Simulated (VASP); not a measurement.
CoSi2: single point with PBEsol

CoSi2:

```
Co Si
1.0
     0.00000    2.72266    2.78907
     2.72266    0.00000    2.78907
     2.72266    2.72266    0.00000
Co Si
1 2
Direct
  0.00000 0.00000 0.00000
  0.25000 0.25000 0.25000
  0.75000 0.75000 0.75000
```

This cell differs from its parent crystal: strain +0.025 along x and y, +0.050 along z.

- Program: VASP 6.6.1
- Task: single point
- Functional: PBEsol
- Potentials or basis: VASP PAW PBE potentials, release 64 (Co, Si)
- Cutoff: 520 eV
- k mesh: 16 × 16 × 16
- Occupations: gaussian, width 0.15 eV
- Spin: no spin polarisation
- Dipole correction: no
- Further INCAR settings: ALGO = Normal; EDIFF = 1e-06; NBANDS = 16

```yaml
Pressure: -15.2 GPa
Band_gap_on_the_k_mesh: zero (an odd number of electrons rules out a gap without spin polarisation)
```

Stress tensor (GPa, compression positive):
```
-14.62   0.00   0.00
  0.00 -14.62   0.00
  0.00   0.00 -16.35
```

Levels at points of the mesh, in eV from the Fermi level:
```tsv
k point	band 7	band 8	band 9	band 10	band 11	band 12
(0.00, 0.00, 0.00)	0.11	3.05	3.05	3.21	3.35	3.50
(0.50, 0.00, 0.00)	-1.42	-0.50	-0.33	2.43	3.15	3.23
(0.50, 0.50, 0.00)	-1.79	-1.76	-1.15	1.40	2.92	8.48
(0.50, 0.00, 0.50)	-1.70	-1.69	-1.17	1.25	2.81	8.51
```

Wall time 9.6 min on 1 thread of Intel Xeon 8259CL, on a shared host, peak memory 0.35 GiB.

Caveat: the cell differs from its parent crystal (strain +0.025 along x and y, +0.050 along z); the cell stands under tension; the PAW data sets were made with another functional, which shifts forces and pressure a little; the run has no spin polarisation. Spin polarisation is off, so any magnetic state and its effect on volume and gap are missing.
